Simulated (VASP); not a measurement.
# Y (P6_3/mmc) in VASP: single point with r2SCAN

Aim: the single point of Y with r2SCAN.

All numbers are computed with VASP 6.6.1; they aren't measurements. Logs are shortened: lines on timing, memory, paths and dates and some standing lists are left out, and cuts for length are marked.

### 1 The cell of the first run

It takes space group P6_3/mmc (No. 194, hexagonal). Conventional cell: a = 3.682 Å, b = 3.682 Å, c = 5.689 Å, α = 90.00°, β = 90.00°, γ = 120.00°. Y (site symmetry -6m2) has 12 Y at 3.55 to 3.68 Å within 4.7 Å.

### 2 Single point, r2SCAN

Contents of POSCAR:

```
Y
1.0
    3.6821567185      0.0000000000      0.0000000000
   -1.8410783592      3.1888412589      0.0000000000
    0.0000000000      0.0000000000      5.6889737196
Y
2
Direct
    0.3333333333      0.6666666667      0.2500000000
    0.6666666667      0.3333333333      0.7500000000
```

Contents of INCAR.step1:

```
SYSTEM = Y
PREC = Accurate
ENCUT = 550
ISMEAR = -1
SIGMA = 0.05
LREAL = .False.
LASPH = .True.
NELM = 120
NBANDS = 18
GGA = PE
ALGO = Normal
EDIFF = 1E-5
LWAVE = .True.
LCHARG = .False.
GGA_COMPAT = .False.
```

Contents of INCAR.step2:

```
SYSTEM = Y
PREC = Accurate
ENCUT = 550
EDIFF = 1E-6
ISMEAR = -1
SIGMA = 0.05
LREAL = .False.
LASPH = .True.
NELM = 120
ALGO = Normal
ISIF = 2
LWAVE = .False.
LCHARG = .True.
METAGGA = R2SCAN
LMIXTAU = .True.
LELF = .True.
LVHAR = .True.
NBANDS = 18
ISTART = 1
GGA_COMPAT = .False.
```

Contents of KPOINTS:

```
regular mesh
0
Gamma
  10 10 6
  0 0 0
```

Potentials or basis: VASP PAW PBE potentials, release 64 (Y_sv).

Run with:

```bash
cat potpaw_PBE.64/Y_sv/POTCAR > POTCAR
cp INCAR.step1 INCAR
mpirun -np 1 vasp_std > vasp.out
cp INCAR.step2 INCAR
mpirun -np 1 vasp_std > vasp.out
```

OUTCAR:

```text
SYSTEM = Y
   PREC = Accurate
   ENCUT = 550
   EDIFF = 1E-6
   ISMEAR = -1
   LREAL = .False.
   LASPH = .True.
   NELM = 120
   ISIF = 2
   METAGGA = R2SCAN
   ISTART = 1

 ion  position               nearest neighbor table
   1  0.333  0.667  0.250-   2 3.55   2 3.55   2 3.55   2 3.55   2 3.55   2 3.55
   2  0.667  0.333  0.750-   1 3.55   1 3.55   1 3.55   1 3.55   1 3.55   1 3.55

  LATTYP: Found a hexagonal cell.
 ALAT       =     3.6821567185
 C/A-ratio  =     1.5450112949

  Lattice vectors:

 A1 = (   3.6821567185,   0.0000000000,   0.0000000000)
 A2 = (  -1.8410783592,   3.1888412589,   0.0000000000)
 A3 = (   0.0000000000,   0.0000000000,   5.6889737196)

Analysis of symmetry for initial positions (statically):
=====================================================================
 Subroutine PRICEL returns:
 Original cell was already a primitive cell.

 Routine SETGRP: Setting up the symmetry group for a
 hexagonal supercell.

 Subroutine GETGRP returns: Found 24 space group operations
 (whereof 12 operations were pure point group operations)
 out of a pool of 24 trial point group operations.

The static configuration has the point symmetry D_3d.
 The point group associated with its full space group is D_6h.

Analysis of symmetry for dynamics (positions and initial velocities):
=====================================================================
 Subroutine PRICEL returns:
 Original cell was already a primitive cell.

 Routine SETGRP: Setting up the symmetry group for a
 hexagonal supercell.

 Subroutine GETGRP returns: Found 24 space group operations
 (whereof 12 operations were pure point group operations)
 out of a pool of 24 trial point group operations.

The dynamic configuration has the point symmetry D_3d.
 The point group associated with its full space group is D_6h.

 Subroutine INISYM returns: Found 24 space group operations
 (whereof 12 operations are pure point group operations),
 and found     1 'primitive' translations

----------------------------------------------------------------------------------------

                                     Primitive cell

  volume of cell :      66.7989

  direct lattice vectors                    reciprocal lattice vectors
     3.682156718  0.000000000  0.000000000     0.271579967  0.156796767  0.000000000
    -1.841078359  3.188841259  0.000000000     0.000000000  0.313593534  0.000000000
     0.000000000  0.000000000  5.688973720     0.000000000  0.000000000  0.175778629

  length of vectors
     3.682156718  3.682156718  5.688973720     0.313593534  0.313593534  0.175778629

  position of ions in fractional coordinates (direct lattice)
     0.333333333  0.666666667  0.250000000
     0.666666667  0.333333333  0.750000000

  ion indices of the primitive-cell ions
   primitive index   ion index
                 1           1
                 2           2

----------------------------------------------------------------------------------------

 KPOINTS: regular mesh

Automatic generation of k-mesh.
 Grid dimensions read from file:
 generate k-points for:   10   10    6

 Generating k-lattice:

  Cartesian coordinates                     Fractional coordinates (reciprocal lattice)
     0.027157997  0.015679677  0.000000000     0.100000000  0.000000000  0.000000000
     0.000000000  0.031359353  0.000000000     0.000000000  0.100000000  0.000000000
     0.000000000  0.000000000  0.029296438     0.000000000  0.000000000  0.166666667

  Length of vectors
     0.031359353  0.031359353  0.029296438

  Shift w.r.t. Gamma in fractional coordinates (k-lattice)
     0.000000000  0.000000000  0.000000000

 Subroutine IBZKPT returns following result:
 ===========================================

 Found     56 irreducible k-points:

 Following reciprocal coordinates:
            Coordinates               Weight
  0.000000  0.000000  0.000000      1.000000
  0.100000  0.000000  0.000000      6.000000
  0.200000  0.000000  0.000000      6.000000
  0.300000  0.000000  0.000000      6.000000
  0.400000  0.000000  0.000000      6.000000
  0.500000  0.000000  0.000000      3.000000
[... 16 lines left out ...]
  0.300000  0.100000  0.166667     24.000000
  0.400000  0.100000  0.166667     24.000000
 [... further k-points ...]
   k-points           NKPTS =     56   k-points in BZ     NKDIM =     56   number of bands    NBANDS=     18
   number of dos      NEDOS =    301   number of ions     NIONS =      2
   total plane-waves  NPLWV =  37632
   dimension x,y,z NGX =    28 NGY =   28 NGZ =   48
   dimension x,y,z NGXF=    56 NGYF=   56 NGZF=   96
   ions per type =               2
   NGX,Y,Z   is equivalent  to a cutoff of  12.64, 12.64, 14.03 a.u.
   NGXF,Y,Z  is equivalent  to a cutoff of  25.28, 25.28, 28.05 a.u.
 SYSTEM =  Y
   PREC   = accura    normal or accurate (medium, high low for compatibility)
   ISTART =      1    job   : 0-new  1-cont  2-samecut
   ICHARG =      0    charge: 1-file 2-atom 10-const
   ISPIN  =      1    spin polarized calculation?
   LNONCOLLINEAR =      F non collinear calculations
   LSORBIT =      F    spin-orbit coupling
   LASPH  =      T    aspherical Exc in radial PAW
   ENCUT  =  550.0 eV  40.42 Ry    6.36 a.u.   7.04  7.04 10.88*2*pi/ulx,y,z
   NELM   =    120;   NELMIN=  2; NELMDL=  0     # of ELM steps
   EDIFF  = 0.1E-05   stopping-criterion for ELM
   LREAL  =      F    real-space projection
   EDIFFG = 0.1E-04   stopping-criterion for IOM
   NSW    =      0    number of steps for IOM
   IBRION =     -1    ionic relax: 0-MD 1-quasi-New 2-CG
   NFREE  =      0    steps in history (QN), initial steepest desc. (CG)
   ISIF   =      2    stress and relaxation
   ISYM   =      2    0-nonsym 1-usesym 2-fastsym
   POTIM  = 0.5000    time-step for ionic-motion
   TEBEG  =    0.0;   TEEND  =   0.0 temperature during run
   PSTRESS=    0.0 pullay stress
   NELECT =      22.0000    total number of electrons
   NUPDOWN=      -1.0000    fix difference up-down
   EMIN   =  10.00;   EMAX   =-10.00  energy-range for DOS
   EFERMI =   0.00;   METHOD = LEGACY
   ISMEAR =    -1;   SIGMA  =   0.05  broadening in eV -4-tet -1-fermi 0-gaus
   EFERMI_NEDOS =   21; number of points for ismear=-14 and -15
   IALGO  =     38    algorithm
   IMIX   =      4    mixing-type and parameters
     AMIX     =   0.40;   BMIX     =  1.00
     AMIX_MAG =   1.60;   BMIX_MAG =  1.00
  volume/ion in A,a.u.               =      33.40       225.39
  Fermi-wavevector in a.u.,A,eV,Ry     =   1.130558  2.136444 17.390429  1.278160
  Thomas-Fermi vector in A             =   2.267254
   LORBIT       =      0    0 simple, 1 ext, 2 COOP (PROOUT), +10 PAW based schemes
   METAGGA = R2SCAN    functional components
   LHFCALC =     F    Hartree Fock is set to
   AEXX    =    0.0000 exact exchange contribution
   IVDW    =     0    specifies the selected vdW correction
   LEPSILON=     F    determine dielectric tensor
   LRPA    =     F    only Hartree local field effects (RPA)
 non-spin polarized calculation
  energy-cutoff  :      550.00
  volume of cell :       66.80
 maximum number of plane-waves:      1974
   NGX = 15   NGY = 15   NGZ = 21

 number of electron      21.9999999 magnetization

 Free energy of the ion-electron system (eV)
  ---------------------------------------------------
  ext. energy  EPLUGINS =         0.00000000
  ---------------------------------------------------
  free energy    TOTEN  =       -40.55912968 eV

  energy without entropy =      -40.53069837  energy(sigma->0) =      -40.54491403

 E-fermi :   2.9395     XC(G=0):  -9.9995

 val. band max:        2.9175155784   @ k =   0.2000   0.1000   0.3333
 cond. band min:       2.9408548164   @ k =   0.3000   0.3000   0.5000
 fundamental gap:      0.0233392381
 Fermi energy:         2.9395360248

 k-point     1 :       0.0000    0.0000    0.0000
  band No.  band energies     occupation
      1     -41.2685      2.00000
      2     -41.1899      2.00000
      3     -20.9030      2.00000
      4     -20.4177      2.00000
      5     -20.4177      2.00000
      6     -20.3243      2.00000
[... 10 lines left out ...]
     17       5.9665      0.00000
     18       5.9665      0.00000

 k-point     2 :       0.1000    0.0000    0.0000
  band No.  band energies     occupation
      1     -41.2636      2.00000
      2     -41.1885      2.00000
      3     -20.8852      2.00000
      4     -20.4514      2.00000
      5     -20.4296      2.00000
      6     -20.3597      2.00000
[... 10 lines left out ...]
     17       5.7609      0.00000
     18       5.7704      0.00000

 k-point     3 :       0.2000    0.0000    0.0000
  band No.  band energies     occupation
      1     -41.2504      2.00000
      2     -41.1850      2.00000
      3     -20.8353      2.00000
      4     -20.5403      2.00000
      5     -20.4592      2.00000
      6     -20.4496      2.00000
[... 10 lines left out ...]
     17       6.2116      0.00000
     18       6.3033      0.00000

 k-point     4 :       0.3000    0.0000    0.0000
  band No.  band energies     occupation
      1     -41.2328      2.00000
      2     -41.1821      2.00000
      3     -20.7634      2.00000
      4     -20.6514      2.00000
      5     -20.5551      2.00000
      6     -20.4940      2.00000
[... 10 lines left out ...]
     17       6.8932      0.00000
     18       7.0985      0.00000

 k-point     5 :       0.4000    0.0000    0.0000
  band No.  band energies     occupation
      1     -41.2163      2.00000
      2     -41.1818      2.00000
      3     -20.7416      2.00000
      4     -20.6883      2.00000
      5     -20.6366      2.00000
      6     -20.5211      2.00000
[... 10 lines left out ...]
     17       7.8215      0.00000
     18       7.9649      0.00000

 k-point     6 :       0.5000    0.0000    0.0000
  band No.  band energies     occupation
      1     -41.2088      2.00000
      2     -41.1830      2.00000
      3     -20.7760      2.00000
      4     -20.6670      2.00000
      5     -20.6494      2.00000
      6     -20.5312      2.00000
[... 10 lines left out ...]
     17       8.6019      0.00000
     18       8.8095      0.00000

 k-point     7 :       0.1000    0.1000    0.0000
  band No.  band energies     occupation
      1     -41.2546      2.00000
      2     -41.1860      2.00000
      3     -20.8513      2.00000
      4     -20.5036      2.00000
      5     -20.4705      2.00000
      6     -20.4054      2.00000
[... 10 lines left out ...]
     17       5.9323      0.00000
     18       6.2345      0.00000

 k-point     8 :       0.2000    0.1000    0.0000
  band No.  band energies     occupation
      1     -41.2391      2.00000
      2     -41.1829      2.00000
      3     -20.7901      2.00000
      4     -20.5949      2.00000
      5     -20.5451      2.00000
      6     -20.4612      2.00000
[... 10 lines left out ...]
     17       6.4077      0.00000
     18       6.9835      0.00000
[... 229 lines left out ...]
     17       7.7751      0.00000
     18       7.8007      0.00000

 k-point    20 :       0.5000    0.0000    0.1667
  band No.  band energies     occupation
      1     -41.2070      2.00000
      2     -41.1848      2.00000
      3     -20.8123      2.00000
      4     -20.7076      2.00000
      5     -20.5917      2.00000
      6     -20.5209      2.00000
[... 10 lines left out ...]
     17       8.3346      0.00000
     18       8.5825      0.00000

 k-point    21 :       0.1000    0.1000    0.1667
  band No.  band energies     occupation
      1     -41.2500      2.00000
      2     -41.1907      2.00000
      3     -20.8241      2.00000
      4     -20.4911      2.00000
      5     -20.4739      2.00000
      6     -20.4267      2.00000
[... 10 lines left out ...]
     17       6.0583      0.00000
     18       6.4415      0.00000

 k-point    22 :       0.2000    0.1000    0.1667
  band No.  band energies     occupation
      1     -41.2354      2.00000
      2     -41.1867      2.00000
      3     -20.7839      2.00000
      4     -20.5805      2.00000
      5     -20.5492      2.00000
      6     -20.4712      2.00000
[... 10 lines left out ...]
     17       6.5263      0.00000
     18       7.0048      0.00000

 k-point    23 :       0.3000    0.1000    0.1667
  band No.  band energies     occupation
      1     -41.2191      2.00000
      2     -41.1842      2.00000
      3     -20.7670      2.00000
      4     -20.6612      2.00000
      5     -20.5972      2.00000
      6     -20.5123      2.00000
[... 10 lines left out ...]
     17       7.4436      0.00000
     18       7.6908      0.00000

 k-point    24 :       0.4000    0.1000    0.1667
  band No.  band energies     occupation
      1     -41.2071      2.00000
      2     -41.1847      2.00000
      3     -20.7941      2.00000
      4     -20.6954      2.00000
      5     -20.5987      2.00000
      6     -20.5273      2.00000
[... 10 lines left out ...]
     17       8.0507      0.00000
     18       8.2706      0.00000

 [... further k-points ...]

------------------------ aborting loop because EDIFF is reached ----------------------------------------

  FORCE on cell =-STRESS in cart. coord.  units (eV):
  Direction    XX          YY          ZZ          XY          YZ          ZX
  --------------------------------------------------------------------------------------
  -------------------------------------------------------------------------------------
  Total        0.0307866      0.0307866      0.0175937      0.0000000     -0.0000000      0.0000000
  in kB        0.7384188      0.7384188      0.4219865      0.0000000     -0.0000000      0.0000000
  external PRESSURE =       0.6329414 kB  Pullay stress =       0.0000000 kB

 VOLUME and BASIS-vectors are now :
 -----------------------------------------------------------------------------
  energy-cutoff  :      550.00
  volume of cell :       66.80
      direct lattice vectors                 reciprocal lattice vectors
     3.682156718  0.000000000  0.000000000     0.271579967  0.156796767  0.000000000
    -1.841078359  3.188841259  0.000000000     0.000000000  0.313593534  0.000000000
     0.000000000  0.000000000  5.688973720     0.000000000  0.000000000  0.175778629

 POSITION                                       TOTAL-FORCE (eV/Angst)
 -----------------------------------------------------------------------------------
     -0.00000      2.12589      1.42224         0.000000     -0.000000      0.000000
      1.84108      1.06295      4.26673        -0.000000      0.000000      0.000000
 -----------------------------------------------------------------------------------
    total drift:                               -0.000000      0.000000     -0.000000

  FREE ENERGIE OF THE ION-ELECTRON SYSTEM (eV)
  ---------------------------------------------------
  free  energy   TOTEN  =       -40.5591296785 eV

  energy  without entropy=      -40.5306983730  energy(sigma->0) =      -40.54491403
```

Run time: 6 min. Hardware: 1 thread of Intel Xeon 8481C, shared host; peak memory 0.25 GiB.

Results:

* Free energy: -40.5591 eV
* Pressure: 0.1 GPa
* Band gap on the k mesh: zero (bands 11 and 12 overlap by 1.68 eV)

Caveat: the PAW data sets were made with another functional, which shifts forces and pressure a little.

The gap in the log of VASP goes by the Fermi energy; the results here count the filled bands.